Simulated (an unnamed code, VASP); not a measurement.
Nb in VASP and in the unnamed code

File INCAR:

```
  PREC = Accurate
  ENCUT = 520
  EDIFF = 1E-6
  ISMEAR = -1
  SIGMA = 0.1
  LREAL = F
  LASPH = T
  NELM = 100
  ALGO = Normal
  ISIF = 2
  LWAVE = F
  LCHARG = F
  GGA = CA
  NBANDS = 20
```

Contents of KPOINTS:

```
regular mesh
0
Gamma
  11 11 11
```

File POSCAR:

```
Nb
1.0
    0.0000000000      2.9891047795      2.9891047795
    2.9891047795      0.0000000000      2.9891047795
    2.9891047795      2.9891047795      0.0000000000
Nb
2
Direct
    0.1250000000      0.1250000000      0.1250000000
    0.8750000000      0.8750000000      0.8750000000
```

Input for the unnamed code:

```yaml
crystal:
  lattice:
    - [0.0, 2.9891047795, 2.9891047795]
    - [2.9891047795, 0.0, 2.9891047795]
    - [2.9891047795, 2.9891047795, 0.0]
  atoms:
    - { symbol: Nb, position: [0.125, 0.125, 0.125] }
    - { symbol: Nb, position: [0.875, 0.875, 0.875] }
hamiltonian:
  xc: lda
  pseudopotentials:
    kind: paw
    paw:
      Nb: "pseudopotentials/Nb.paw"
basis:
  ecutwfc: 420
  fft_grid_basis: typed
kpoints:
  mp_grid: { grid: [11, 11, 11], shift: [0, 0, 0] }
magnetization:
  spin_polarized: false
scf:
  occupations: { method: fermi_dirac, width: 0.1 }
  lower_state_search: "off"
output:
  stress: true
```

Alike in both runs: task single point; functional LDA; k mesh 11 × 11 × 11; occupations fermi-dirac, width 0.1 eV; no spin polarisation.

```csv
,VASP,unnamed code
version,VASP 6.6.1,unnamed code
potentials or method,"VASP PAW LDA potentials, release 64 (Nb_sv), cutoff 520 eV","plane waves (420 eV) with PAW, scalar-relativistic"
valence electrons in the cell,26,26
```

|  | VASP | unnamed code | unnamed code less VASP |
| --- | --- | --- | --- |
| pressure (GPa) | -7.2 | -7.2 | +0.01 |

LDA's correlation is that of Perdew and Zunger in VASP and of Perdew and Wang (1992) in the unnamed code.

How long it took:

- unnamed code: 1.2 s of wall time on 2 threads of an Arm Neoverse V1.

Each time is that of a single run on a shared host, so it is rough. A time includes anything else that the run computed. The unnamed code was a development build.
